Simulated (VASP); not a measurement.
# Ga3As2P (an interface model) in VASP: notebook

Runs on Ga3As2P (an interface model). Level: PBEsol. Tasks: single point.

All numbers are computed with VASP 6.6.1; they aren't measurements. Logs are shortened: lines on timing, memory, paths and dates and some standing lists are left out, and cuts for length are marked.

### 1 The cell of the first run

The cell holds layers of an interface, 12 atoms: a = 4.002 Å, b = 4.002 Å, c = 19.159 Å, α = 90.00°, β = 90.00°, γ = 120.00°.

### 2 Single point, PBEsol

The input, INCAR:

```
SYSTEM = Ga3As2P
ALGO = Normal ; EDIFF = 1E-7
ENCUT = 520 ; GGA = PS
ISIF = 2 ; ISMEAR = -1
LASPH = .TRUE. ; LCHARG = .TRUE.
LELF = .TRUE. ; LREAL = .FALSE.
LVHAR = .TRUE. ; LWAVE = .FALSE.
NBANDS = 66 ; NELM = 100
PREC = Accurate ; SIGMA = 0.05
```

The input, KPOINTS:

```
k-points
0
G
  4 4 1
  0 0 0
```

The input, POSCAR:

```
Ga3As2P
1.0
    2.8300000000     -2.8300000000      0.0000000000
    0.0000000000      2.8300000000     -2.8300000000
   11.0615690000     11.0615690000     11.0615690000
Ga As P
6 4 2
Direct
    0.0773530000      0.0066480000      0.9971830000
    0.0136940000      0.0433460000      0.5138760000
    0.3403080000      0.6763930000      0.1724060000
    0.3601020000      0.6777960000      0.6783490000
    0.6576860000      0.3355800000      0.3367270000
    0.7191460000      0.3621030000      0.8345020000
    0.0351050000      0.0036670000      0.1253050000
    0.0150650000      0.0075570000      0.6381200000
    0.3066210000      0.6825930000      0.3009800000
    0.6095310000      0.3076150000      0.4699230000
    0.3493490000      0.6698070000      0.8018060000
    0.6872820000      0.3380930000      0.9530510000
```

Potentials or basis: VASP PAW PBE potentials, release 64 (Ga_d, As, P).

Command:

```sh
$ cat potpaw_PBE.64/Ga_d/POTCAR potpaw_PBE.64/As/POTCAR potpaw_PBE.64/P/POTCAR > POTCAR
$ mpirun -np 1 vasp_std > vasp.out
```

OUTCAR:

```text
SYSTEM = Ga3As2P
   EDIFF = 1E-7
   ENCUT = 520
   GGA = PS
   ISIF = 2
   ISMEAR = -1
   LASPH = .TRUE.
   LREAL = .FALSE.
   NELM = 100
   PREC = Accurate

 ion  position               nearest neighbor table
   1  0.077  0.007  0.997-  12 2.28   7 2.46  12 2.48  12 2.64
   2  0.014  0.043  0.514-  10 2.23   8 2.38  10 2.48  10 2.69
   3  0.340  0.676  0.172-   7 2.37   9 2.47   7 2.50   7 2.57
   4  0.360  0.678  0.678-  11 2.37   8 2.40   8 2.45   8 2.46
   5  0.658  0.336  0.337-   9 2.35   9 2.37   9 2.51  10 2.56
   6  0.719  0.362  0.835-  11 2.27  12 2.27  11 2.43  11 2.48
   7  0.035  0.004  0.125-   3 2.37   1 2.46   3 2.50   3 2.57
   8  0.015  0.008  0.638-   2 2.38   4 2.40   4 2.45   4 2.46
   9  0.307  0.683  0.301-   5 2.35   5 2.37   3 2.47   5 2.51
  10  0.610  0.308  0.470-   2 2.23   2 2.48   5 2.56   2 2.69
  11  0.349  0.670  0.802-   6 2.27   4 2.37   6 2.43   6 2.48
  12  0.687  0.338  0.953-   6 2.27   1 2.28   1 2.48   1 2.64

  LATTYP: Found a hexagonal cell.
 ALAT       =     4.0022243815
 C/A-ratio  =     4.7871377747

  Lattice vectors:

 A1 = (   2.8300000000,  -2.8300000000,   0.0000000000)
 A2 = (   0.0000000000,   2.8300000000,  -2.8300000000)
 A3 = (  11.0615690000,  11.0615690000,  11.0615690000)

Analysis of symmetry for initial positions (statically):
=====================================================================
 Subroutine PRICEL returns:
 Original cell was already a primitive cell.

 Routine SETGRP: Setting up the symmetry group for a
 hexagonal supercell.

 Subroutine GETGRP returns: Found  1 space group operations
 (whereof  1 operations were pure point group operations)
 out of a pool of 24 trial point group operations.

The static configuration has the point symmetry C_1 .

Analysis of symmetry for dynamics (positions and initial velocities):
=====================================================================
 Subroutine PRICEL returns:
 Original cell was already a primitive cell.

 Routine SETGRP: Setting up the symmetry group for a
 hexagonal supercell.

 Subroutine GETGRP returns: Found  1 space group operations
 (whereof  1 operations were pure point group operations)
 out of a pool of 24 trial point group operations.

The dynamic configuration has the point symmetry C_1 .

 Subroutine INISYM returns: Found  1 space group operations
 (whereof  1 operations are pure point group operations),
 and found     1 'primitive' translations

----------------------------------------------------------------------------------------

                                     Primitive cell

  volume of cell :     265.7730

  direct lattice vectors                    reciprocal lattice vectors
     2.830000000 -2.830000000  0.000000000     0.235571260 -0.117785630 -0.117785630
     0.000000000  2.830000000 -2.830000000     0.117785630  0.117785630 -0.235571260
    11.061569000 11.061569000 11.061569000     0.030134363  0.030134363  0.030134363

  length of vectors
     4.002224382  4.002224382 19.159199519     0.288514693  0.288514693  0.052194247

  position of ions in fractional coordinates (direct lattice)
     0.077353000  0.006648000  0.997183000
     0.013694000  0.043346000  0.513876000
     0.340308000  0.676393000  0.172406000
     0.360102000  0.677796000  0.678349000
     0.657686000  0.335580000  0.336727000
     0.719146000  0.362103000  0.834502000
     0.035105000  0.003667000  0.125305000
     0.015065000  0.007557000  0.638120000
     0.306621000  0.682593000  0.300980000
     0.609531000  0.307615000  0.469923000
     0.349349000  0.669807000  0.801806000
     0.687282000  0.338093000  0.953051000

  ion indices of the primitive-cell ions
   primitive index   ion index
                 1           1
                 2           2
                 3           3
                 4           4
                 5           5
                 6           6
                 7           7
                 8           8
                 9           9
                10          10
                11          11
                12          12

----------------------------------------------------------------------------------------

 KPOINTS: k-points

Automatic generation of k-mesh.
 Grid dimensions read from file:
 generate k-points for:    4    4    1

 Generating k-lattice:

  Cartesian coordinates                     Fractional coordinates (reciprocal lattice)
     0.058892815 -0.029446408 -0.029446408     0.250000000  0.000000000  0.000000000
     0.029446408  0.029446408 -0.058892815     0.000000000  0.250000000  0.000000000
     0.030134363  0.030134363  0.030134363     0.000000000  0.000000000  1.000000000

  Length of vectors
     0.072128673  0.072128673  0.052194247

  Shift w.r.t. Gamma in fractional coordinates (k-lattice)
     0.000000000  0.000000000  0.000000000

 Subroutine IBZKPT returns following result:
 ===========================================

 Found     10 irreducible k-points:

 Following reciprocal coordinates:
            Coordinates               Weight
  0.000000  0.000000  0.000000      1.000000
  0.250000  0.000000  0.000000      2.000000
  0.000000  0.250000  0.000000      2.000000
 -0.250000  0.250000  0.000000      2.000000
  0.500000  0.000000  0.000000      1.000000
  0.000000  0.500000  0.000000      1.000000
  0.500000  0.500000  0.000000      1.000000
  0.250000  0.250000  0.000000      2.000000
 -0.250000  0.500000  0.000000      2.000000
  0.500000  0.250000 -0.000000      2.000000
   k-points           NKPTS =     10   k-points in BZ     NKDIM =     10   number of bands    NBANDS=     66
   number of dos      NEDOS =    301   number of ions     NIONS =     12
   total plane-waves  NPLWV = 129600
   dimension x,y,z NGX =    30 NGY =   30 NGZ =  144
   dimension x,y,z NGXF=    60 NGYF=   60 NGZF=  288
   ions per type =               6   4   2
   NGX,Y,Z   is equivalent  to a cutoff of  12.46, 12.46, 12.49 a.u.
   NGXF,Y,Z  is equivalent  to a cutoff of  24.92, 24.92, 24.99 a.u.
 SYSTEM =  Ga3As2P
   PREC   = accura    normal or accurate (medium, high low for compatibility)
   ISTART =      0    job   : 0-new  1-cont  2-samecut
   ICHARG =      2    charge: 1-file 2-atom 10-const
   ISPIN  =      1    spin polarized calculation?
   LNONCOLLINEAR =      F non collinear calculations
   LSORBIT =      F    spin-orbit coupling
   LASPH  =      T    aspherical Exc in radial PAW
   ENCUT  =  520.0 eV  38.22 Ry    6.18 a.u.   7.44  7.44 35.62*2*pi/ulx,y,z
   NELM   =    100;   NELMIN=  2; NELMDL= -5     # of ELM steps
   EDIFF  = 0.1E-06   stopping-criterion for ELM
   LREAL  =      F    real-space projection
   EDIFFG = 0.1E-05   stopping-criterion for IOM
   NSW    =      0    number of steps for IOM
   IBRION =     -1    ionic relax: 0-MD 1-quasi-New 2-CG
   NFREE  =      0    steps in history (QN), initial steepest desc. (CG)
   ISIF   =      2    stress and relaxation
   ISYM   =      2    0-nonsym 1-usesym 2-fastsym
   POTIM  = 0.5000    time-step for ionic-motion
   TEBEG  =    0.0;   TEEND  =   0.0 temperature during run
   PSTRESS=    0.0 pullay stress
   NELECT =     108.0000    total number of electrons
   NUPDOWN=      -1.0000    fix difference up-down
   EMIN   =  10.00;   EMAX   =-10.00  energy-range for DOS
   EFERMI =   0.00;   METHOD = LEGACY
   ISMEAR =    -1;   SIGMA  =   0.05  broadening in eV -4-tet -1-fermi 0-gaus
   EFERMI_NEDOS =   21; number of points for ismear=-14 and -15
   IALGO  =     38    algorithm
   IMIX   =      4    mixing-type and parameters
     AMIX     =   0.40;   BMIX     =  1.00
     AMIX_MAG =   1.60;   BMIX_MAG =  1.00
  volume/ion in A,a.u.               =      22.15       149.46
  Fermi-wavevector in a.u.,A,eV,Ry     =   1.212586  2.291455 20.005520  1.470364
  Thomas-Fermi vector in A             =   2.348065
   LORBIT       =      0    0 simple, 1 ext, 2 COOP (PROOUT), +10 PAW based schemes
   GGA     = PS    functional components
   LHFCALC =     F    Hartree Fock is set to
   AEXX    =    0.0000 exact exchange contribution
   IVDW    =     0    specifies the selected vdW correction
   LEPSILON=     F    determine dielectric tensor
   LRPA    =     F    only Hartree local field effects (RPA)
 non-spin polarized calculation
  energy-cutoff  :      520.00
  volume of cell :      265.77
 maximum number of plane-waves:      7205
 NGX is ok and might be reduce to    30

 number of electron     108.0000017 magnetization

 Free energy of the ion-electron system (eV)
  ---------------------------------------------------
  ext. energy  EPLUGINS =         0.00000000
  ---------------------------------------------------
  free energy    TOTEN  =       -54.61818594 eV

  energy without entropy =      -54.61192949  energy(sigma->0) =      -54.61505771

 E-fermi :   4.4548     XC(G=0):  -9.7733

 val. band max:        4.3747017268   @ k =   0.0000   0.0000   0.0000
 cond. band min:       4.5476317723   @ k =   0.0000   0.0000   0.0000
 fundamental gap:      0.1729300455
 Fermi energy:         4.4547564767

 k-point     1 :       0.0000    0.0000    0.0000
  band No.  band energies     occupation
      1     -11.0789      2.00000
      2     -11.0314      2.00000
      3     -11.0089      2.00000
      4     -10.9957      2.00000
      5     -10.9421      2.00000
      6     -10.9353      2.00000
[... 58 lines left out ...]
     65       7.7791      0.00000
     66       7.8277      0.00000

 k-point     2 :       0.2500    0.0000    0.0000
  band No.  band energies     occupation
      1     -11.1000      2.00000
      2     -11.0160      2.00000
      3     -10.9968      2.00000
      4     -10.9865      2.00000
      5     -10.9511      2.00000
      6     -10.9366      2.00000
[... 610 lines left out ...]
     65       8.6117      0.00000
     66       9.3008      0.00000

------------------------ aborting loop because EDIFF is reached ----------------------------------------

  FORCE on cell =-STRESS in cart. coord.  units (eV):
  Direction    XX          YY          ZZ          XY          YZ          ZX
  --------------------------------------------------------------------------------------
  -------------------------------------------------------------------------------------
  Total        0.2277925      0.3968880      0.6733562     -1.6595710      3.7359446     -1.1842800
  in kB        1.3732170      2.3925865      4.0592387    -10.0045038     22.5216474     -7.1392750
  external PRESSURE =       2.6083474 kB  Pullay stress =       0.0000000 kB

 VOLUME and BASIS-vectors are now :
 -----------------------------------------------------------------------------
  energy-cutoff  :      520.00
  volume of cell :      265.77
      direct lattice vectors                 reciprocal lattice vectors
     2.830000000 -2.830000000  0.000000000     0.235571260 -0.117785630 -0.117785630
     0.000000000  2.830000000 -2.830000000     0.117785630  0.117785630 -0.235571260
    11.061569000 11.061569000 11.061569000     0.030134363  0.030134363  0.030134363

 POSITION                                       TOTAL-FORCE (eV/Angst)
 -----------------------------------------------------------------------------------
     11.24932     10.83031     11.01159        -1.364283      0.748788      0.219618
      5.72303      5.76819      5.56161        -2.065891      0.651304      1.347666
      2.87015      2.85820     -0.00711         0.301790     -0.908996      0.077290
      8.52269      8.40268      5.58544        -0.106217      0.389034      0.307601
      5.58598      2.81317      2.77504         0.080118      1.541954      0.415939
     11.26608      8.22047      8.20615        -1.083870      0.310636      0.570291
      1.48542      1.29710      1.37569        -0.415735      0.902267     -0.147276
      7.10124      7.03736      7.03722         0.325447     -0.067608     -0.033204
      4.19705      4.39331      1.39757         0.160274     -1.334458     -0.052456
      6.92306      4.34366      4.32754         1.643082     -1.338214     -1.991267
      9.85789      9.77613      6.97368         0.603636     -0.695592     -1.011189
     12.48725      9.55403      9.58544         1.921648     -0.199114      0.296984
 -----------------------------------------------------------------------------------
    total drift:                               -0.000466     -0.001339      0.000708

  FREE ENERGIE OF THE ION-ELECTRON SYSTEM (eV)
  ---------------------------------------------------
  free  energy   TOTEN  =       -54.6181859374 eV

  energy  without entropy=      -54.6119294863  energy(sigma->0) =      -54.61505771
```

Wall time 5.9 min (1 thread of Intel Xeon Platinum 8375C at 2.90GHz (Ice Lake), shared host); peak memory 0.42 GiB.

What came out:

```
Free energy            : -54.6182 eV
Pressure               : 0.3 GPa
Largest force          : 2.908 eV/Å
Band gap on the k mesh : 0.17 eV
```

Forces on the atoms (eV/Å):
```
Ga  -1.364  0.749  0.220
Ga  -2.066  0.651  1.348
Ga   0.302 -0.909  0.077
Ga  -0.106  0.389  0.308
Ga   0.080  1.542  0.416
Ga  -1.084  0.311  0.570
As  -0.416  0.902 -0.147
As   0.325 -0.068 -0.033
As   0.160 -1.334 -0.052
As   1.643 -1.338 -1.991
P    0.604 -0.696 -1.011
P    1.922 -0.199  0.297
```

Levels at points of the mesh, in eV from the valence-band top:
| k point | band 51 | band 52 | band 53 | band 54 | band 55 | band 56 | band 57 | band 58 |
| --- | --- | --- | --- | --- | --- | --- | --- | --- |
| (0.00, 0.00, 0.00) | -0.52 | -0.43 | -0.33 | 0.00 | 0.17 | 0.25 | 0.52 | 0.84 |
| (0.50, 0.00, 0.00) | -2.12 | -1.82 | -1.53 | -1.38 | 0.74 | 0.90 | 1.08 | 1.20 |
| (0.00, 0.50, 0.00) | -2.14 | -2.00 | -1.70 | -1.32 | 0.49 | 0.66 | 0.97 | 1.23 |
| (0.50, 0.50, 0.00) | -2.17 | -1.85 | -1.71 | -1.25 | 0.48 | 0.67 | 0.89 | 1.29 |

Caveat: the k points lie up to 0.45 Å⁻¹ apart; semilocal functionals underestimate gaps, and a narrow one can read as zero; the PAW data sets were made with another functional, which shifts forces and pressure a little.

### 3 Single point, PBEsol

The input, INCAR:

```
SYSTEM = Ga3As2P
  PREC = Accurate
  ENCUT = 520
  EDIFF = 1E-6
  ISMEAR = -1
  SIGMA = 0.05
  LREAL = .FALSE.
  LASPH = .TRUE.
  NELM = 60
  ALGO = Normal
  ISIF = 2
  LWAVE = .FALSE.
  LCHARG = .FALSE.
  GGA = PS
  NBANDS = 66
  NELECT = 107.0
```

The input, KPOINTS:

```
Automatic mesh
0
G
  4 4 1
  0 0 0
```

POSCAR is that of step 2.

Potentials or basis: VASP PAW PBE potentials, release 64 (Ga_d, As, P).

Command:

```sh
$ cat potpaw_PBE.64/Ga_d/POTCAR potpaw_PBE.64/As/POTCAR potpaw_PBE.64/P/POTCAR > POTCAR
$ mpirun -np 1 vasp_std > vasp.out
```

It took 5.9 min on 1 thread of Intel Xeon Platinum 8375C at 2.90GHz (Ice Lake), shared host; peak memory 0.42 GiB.

It converged, with:

```yaml
Free_energy: -58.3756 eV
Largest_force: 2.779 eV/Å
```

Forces on the atoms (eV/Å):
```
Ga  -1.219  0.629  0.226
Ga  -1.739  0.847  1.325
Ga   0.380 -0.618  0.186
Ga   0.050  0.474  0.449
Ga   0.145  1.366  0.400
Ga  -1.043  0.259  0.490
As  -0.444  0.683 -0.220
As   0.192 -0.123 -0.127
As   0.050 -1.237 -0.103
As   1.375 -1.464 -1.921
P    0.507 -0.752 -1.004
P    1.746 -0.064  0.297
```

Levels at points of the mesh, in eV from the Fermi level:
```tsv
k point	band 51	band 52	band 53	band 54	band 55	band 56	band 57	band 58
(0.00, 0.00, 0.00)	0.43	0.47	0.63	0.80	1.19	1.33	1.51	1.82
(0.50, 0.00, 0.00)	-1.15	-0.90	-0.55	-0.46	1.78	1.98	2.14	2.28
(0.00, 0.50, 0.00)	-1.15	-1.09	-0.74	-0.35	1.51	1.77	2.02	2.28
(0.50, 0.50, 0.00)	-1.18	-0.96	-0.76	-0.33	1.52	1.78	1.95	2.34
```

Caveat: the k points lie up to 0.45 Å⁻¹ apart, too coarse for converged energies and pressures of a metal; the cell carries a net charge on a neutralising background, which shifts energy and pressure; the cell is charged against a uniform background, so pressure and absolute levels hang on convention; the PAW data sets were made with another functional, which shifts forces and pressure a little; an odd number of electrons without spin polarisation forces a metal; a magnetic or distorted state may lie lower.

[end of part 1 of 2]
